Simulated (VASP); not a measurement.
# Rh in VASP: relaxation of the atoms with PBE+D3(BJ)

Aim: the relaxation of the atoms of Rh with PBE+D3(BJ).

All numbers are computed with VASP 6.6.1; they aren't measurements. Logs are shortened: lines on timing, memory, paths and dates and some standing lists are left out, and cuts for length are marked.

## Step 1: The cell of the first run

The cell holds a slab with vacuum, 4 atoms: a = 2.682 Å, b = 2.682 Å, c = 22.690 Å, α = 90.00°, β = 90.00°, γ = 90.00°.

## Step 2: Relaxation of the atoms, PBE+D3(BJ)

Input file INCAR:

```
PREC = Accurate
ENCUT = 520
EDIFF = 1E-7
ISMEAR = 0
SIGMA = 0.1
LREAL = F
LASPH = T
NELM = 100
ALGO = Normal
ISIF = 2
LWAVE = F
LCHARG = F
LDIPOL = T
IDIPOL = 3
DIPOL = 0.5 0.5 0.500
GGA = PE
IVDW = 12
IBRION = 2
NSW = 90
EDIFFG = -0.03
```

Input file KPOINTS:

```
regular mesh
0
Gamma
  11 11 1
```

Input file POSCAR:

```
Rh
1.0
    2.6823186951      0.0000000000      0.0000000000
    0.0000000000      2.6823186951      0.0000000000
    0.0000000000      0.0000000000     22.6900572157
Rh
4
Selective dynamics
Direct
    0.5000000000      0.5000000000      0.3746134229  F F F
    0.0000000000      0.0000000000      0.4582044743  F F F
    0.5000000000      0.5000000000      0.5417955257  T T T
    0.0000000000      0.0000000000      0.6253865771  T T T
```

Potentials or basis: VASP PAW PBE potentials, release 64 (Rh_pv).

Command:

```sh
$ cat potpaw_PBE.64/Rh_pv/POTCAR > POTCAR
$ mpirun -np 1 vasp_std > vasp.out
```

OUTCAR:

```text
PREC = Accurate
   ENCUT = 520
   EDIFF = 1E-7
   ISMEAR = 0
   LREAL = F
   LASPH = T
   NELM = 100
   ISIF = 2
   GGA = PE
   IVDW = 12
   IBRION = 2
   NSW = 90
   EDIFFG = -0.03
 IVDW          = 12

 ion  position               nearest neighbor table
   1  0.500  0.500  0.375-   2 2.68   2 2.68   2 2.68   2 2.68
   2  0.000  0.000  0.458-   1 2.68   1 2.68   1 2.68   1 2.68   3 2.68   3 2.68   3 2.68   3 2.68

   3  0.500  0.500  0.542-   4 2.68   4 2.68   4 2.68   4 2.68   2 2.68   2 2.68   2 2.68   2 2.68

   4  0.000  0.000  0.625-   3 2.68   3 2.68   3 2.68   3 2.68

  LATTYP: Found a simple tetragonal cell.
 ALAT       =     2.6823186951
 C/A-ratio  =     8.4591205576

  Lattice vectors:

 A1 = (   2.6823186951,   0.0000000000,   0.0000000000)
 A2 = (   0.0000000000,   2.6823186951,   0.0000000000)
 A3 = (   0.0000000000,   0.0000000000,  22.6900572157)

Analysis of symmetry for initial positions (statically):
=====================================================================
 Subroutine PRICEL returns:
 Original cell was already a primitive cell.

 Routine SETGRP: Setting up the symmetry group for a
 simple tetragonal supercell.

 Subroutine GETGRP returns: Found 16 space group operations
 (whereof  8 operations were pure point group operations)
 out of a pool of 16 trial point group operations.

The static configuration has the point symmetry C_4v.
 The point group associated with its full space group is D_4h.

Analysis of symmetry for dynamics (positions and initial velocities):
=====================================================================
 Subroutine PRICEL returns:
 Original cell was already a primitive cell.

 Routine SETGRP: Setting up the symmetry group for a
 simple tetragonal supercell.

 Subroutine GETGRP returns: Found 16 space group operations
 (whereof  8 operations were pure point group operations)
 out of a pool of 16 trial point group operations.

The dynamic configuration has the point symmetry C_4v.
 The point group associated with its full space group is D_4h.

Analysis of constrained symmetry for selective dynamics:
=====================================================================
 Subroutine PRICEL returns:
 Original cell was already a primitive cell.

 Routine SETGRP: Setting up the symmetry group for a
 simple tetragonal supercell.

 Subroutine GETGRP returns: Found  8 space group operations
 (whereof  8 operations were pure point group operations)
 out of a pool of 16 trial point group operations.
[... 108 lines left out ...]
   ISYM   =      2    0-nonsym 1-usesym 2-fastsym
   POTIM  = 0.5000    time-step for ionic-motion
   TEBEG  =    0.0;   TEEND  =   0.0 temperature during run
   PSTRESS=    0.0 pullay stress
   NELECT =      60.0000    total number of electrons
   NUPDOWN=      -1.0000    fix difference up-down
   EMIN   =  10.00;   EMAX   =-10.00  energy-range for DOS
   EFERMI =   0.00;   METHOD = LEGACY
   ISMEAR =     0;   SIGMA  =   0.10  broadening in eV -4-tet -1-fermi 0-gaus
   EFERMI_NEDOS =   21; number of points for ismear=-14 and -15
   IALGO  =     38    algorithm
   IMIX   =      4    mixing-type and parameters
     AMIX     =   0.40;   BMIX     =  1.00
     AMIX_MAG =   1.60;   BMIX_MAG =  1.00
  volume/ion in A,a.u.               =      40.81       275.42
  Fermi-wavevector in a.u.,A,eV,Ry     =   1.172663  2.216011 18.709888  1.375138
  Thomas-Fermi vector in A             =   2.309088
   LORBIT       =      0    0 simple, 1 ext, 2 COOP (PROOUT), +10 PAW based schemes
   GGA     = PE    functional components
   LHFCALC =     F    Hartree Fock is set to
   AEXX    =    0.0000 exact exchange contribution
   IVDW    =    12    specifies the selected vdW correction
   LEPSILON=     F    determine dielectric tensor
   LRPA    =     F    only Hartree local field effects (RPA)
 conjugate gradient relaxation of ions
 non-spin polarized calculation
 Gauss-broadening in eV      SIGMA  =   0.10
  energy-cutoff  :      520.00
  volume of cell :      163.25
 maximum number of plane-waves:      4427
 NGX is ok and might be reduce to    20

--------------------------------------- Ionic step        1  -------------------------------------------

 number of electron      60.0000006 magnetization

 Free energy of the ion-electron system (eV)
  ---------------------------------------------------
  ext. energy  EPLUGINS =         0.00000000
  ---------------------------------------------------
  free energy    TOTEN  =       -26.85423340 eV

  energy without entropy =      -26.81278682  energy(sigma->0) =      -26.83351011

------------------------ aborting loop because EDIFF is reached ----------------------------------------

 Edisp (eV)   -1.81994

 E8    (eV) :    -0.8511
[... 153 lines left out ...]
  FREE ENERGIE OF THE ION-ELECTRON SYSTEM (eV)
  ---------------------------------------------------
  free  energy   TOTEN  =       -28.6829113477 eV

  energy  without entropy=      -28.6419274676  energy(sigma->0) =      -28.66241941

 dipolmoment           0.000000      0.000000     -0.000044 electrons x Angstroem

--------------------------------------- Ionic step        5  -------------------------------------------

 number of electron      60.0000004 magnetization

 dipolmoment           0.000000      0.000000      0.000036 electrons x Angstroem

 Free energy of the ion-electron system (eV)
  ---------------------------------------------------
  ext. energy  EPLUGINS =         0.00000000
  ---------------------------------------------------
  free energy    TOTEN  =       -26.85947109 eV

  energy without entropy =      -26.81858622  energy(sigma->0) =      -26.83902865

 E-fermi :   0.6339     XC(G=0):  -5.5806

 val. band max:        0.6286597909   @ k =   0.4545   0.0909   0.0000
 cond. band min:       0.6373396799   @ k =   0.1818   0.0000   0.0000
 fundamental gap:      0.0086798891
 Fermi energy:         0.6338722869

 k-point     1 :       0.0000    0.0000    0.0000
  band No.  band energies     occupation
      1     -46.3738      2.00000
      2     -46.0469      2.00000
      3     -46.0116      2.00000
      4     -46.0116      2.00000
      5     -45.8678      2.00000
      6     -45.8678      2.00000
[... 808 lines left out ...]
     35       7.3268      0.00000
     36       8.2813      0.00000

------------------------ aborting loop because EDIFF is reached ----------------------------------------

 vacuum level on the upper side and lower side of the slab       (xc-potential included)        -0.016        -0.017

 Edisp (eV)   -1.82378

 E8    (eV) :    -0.8530

  FORCE on cell =-STRESS in cart. coord.  units (eV):
  Direction    XX          YY          ZZ          XY          YZ          ZX
  --------------------------------------------------------------------------------------
  -------------------------------------------------------------------------------------
  Total      -2.84521    -2.84521    -0.82605     0.00000    -0.00000     0.00000
  in kB     -27.92341   -27.92341    -8.10698     0.00000    -0.00000     0.00000
  external pressure =      -21.32 kB  Pullay stress =        0.00 kB
[... 19 lines left out ...]
  FREE ENERGIE OF THE ION-ELECTRON SYSTEM (eV)
  ---------------------------------------------------
  free  energy   TOTEN  =       -28.6832487109 eV

  energy  without entropy=      -28.6423638434  energy(sigma->0) =      -28.66280628

 reached required accuracy - stopping structural energy minimisation

 vacuum level on the upper side and lower side of the slab         5.715         5.713
```

Wall time 9.8 min (1 thread of Intel Xeon (Emerald Rapids), shared host); peak memory 0.32 GiB.

What came out:

```yaml
Free_energy: -28.6832 eV
Energy_gained_by_relaxing: 2.3 meV/atom
Ionic_steps: 5
Band_gap_on_the_k_mesh: zero (bands 30 and 31 overlap by 1.31 eV)
Dispersion_energy_per_atom: -0.456 eV
```

Step by step:
```csv
step,energy change (eV),largest force on free atoms (eV/Å),pressure (GPa)
1,0.0000,0.3970,-2.50
2,-0.0082,0.1079,-2.31
3,-0.0086,0.0473,-2.26
4,-0.0087,0.0389,-2.22
5,-0.0091,0.0164,-2.13
```

Final structure:
```
Rh
1.0
     2.68232    0.00000    0.00000
     0.00000    2.68232    0.00000
     0.00000    0.00000   22.69006
Rh
4
Cartesian
  1.3412 1.3412 8.5000
  0.0000 0.0000 10.3967
  1.3412 1.3412 12.3098
  0.0000 0.0000 14.1589
```

Levels at points of the mesh, in eV from the Fermi level:
```
           k point  band 26  band 27  band 28  band 29  band 30  band 31  band 32  band 33  band 34  band 35
(0.00, 0.00, 0.00)    -1.25    -1.07    -0.79    -0.23    -0.13    -0.13     0.47     0.65     0.77     0.77
```
